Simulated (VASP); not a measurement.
LiF, 2 atoms in the cell. The structure is tetragonal, space group I4/mmm (No. 139). Conventional cell: a = 2.976 Å, b = 2.976 Å, c = 4.028 Å, α = 90.00°, β = 90.00°, γ = 90.00°. Li (site symmetry 4/mmm) has 6 F at 2.01 to 2.10 Å within 2.7 Å. Within 2.7 Å of F (site symmetry 4/mmm) lie 6 Li at 2.01 to 2.10 Å.  This cell differs from its parent crystal: strain +0.0450 x Voigt [1, 1, 0, 0, 0, 0].

```yaml
Program: VASP 6.6.1
Task: single point
Functional: r2SCAN
Potentials_or_basis: VASP PAW PBE potentials, release 64 (Li_sv, F_h)
Cutoff: 1490 eV
k_mesh: 10 × 10 × 10
Occupations: gaussian, width 0.05 eV
Spin: no spin polarisation
Dipole_correction: no
Further_INCAR_settings: ALGO = Normal; EDIFF = 1e-06; NBANDS = 12
```

Potentials or basis: VASP PAW PBE potentials, release 64 (Li_sv, F_h).

Run with:

```bash
$ cat potpaw_PBE.64/Li_sv/POTCAR potpaw_PBE.64/F_h/POTCAR > POTCAR
$ cp INCAR.step1 INCAR
$ mpirun -np 1 vasp_std > vasp.out
$ cp INCAR.step2 INCAR
$ mpirun -np 1 vasp_std > vasp.out
```

Hardware: 1 thread of AMD EPYC 7R43 64-Core Processor (Zen 3), with other jobs on the host.

Question: How long does it take, and how much memory?

Answer: Wall time 10 min on 1 thread of AMD EPYC 7R43 64-Core Processor (Zen 3), on a shared host, peak memory 0.27 GiB. Counts: k points 102.
